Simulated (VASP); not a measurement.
The system is TiSe.

```
Ti Se
1.0
     3.40340    0.00000    0.00000
     0.00000    3.40340    0.00000
     0.00000    0.00000    3.40340
Ti Se
1 1
Direct
  0.00000 0.00000 0.00000
  0.50000 0.50000 0.50000
```

Base run:

| Property | Result |
| --- | --- |
| Program | VASP 6.6.1 |
| Functional | PBE |
| Potentials or basis | VASP PAW PBE potentials, release 64 (Ti_sv, Se) |
| Cutoff | 500 eV |
| k mesh | 6 × 6 × 6 |
| Occupations | gaussian, width 0.05 eV |
| Spin | collinear spin, zero start |
| Starting moments | [0.0, 0.0] μB |
| Hubbard terms | Ti d U = 7.0 eV |

Its results: band gap on the k mesh zero (filled and empty bands overlap); pressure -7.8 GPa; net moment 0.00 μB per cell.

**Question.** The run is repeated on the same cell with these changes: spin from collinear spin, zero start to collinear spin, ferromagnetic start; moments at the start from [0.0, 0.0] to [2.0, 0.0]. What comes out?

**Answer.** Band gap on the k mesh 0.14 eV, direct; pressure 6.5 GPa; net moment 2.00 μB per cell; site moments Ti +1.72; Se -0.03 μB.

A k mesh can miss the band edges.

Time and hardware: of two timed runs behind this (PBE+U single point; inputs of 2 atoms), the shorter took 39 s of wall time and the longer 42 s, on one MPI rank of Intel Xeon Platinum 8488C (Sapphire Rapids). Launch command: `mpirun -np 1 vasp_std > vasp.out`. The hosts were shared with other jobs.
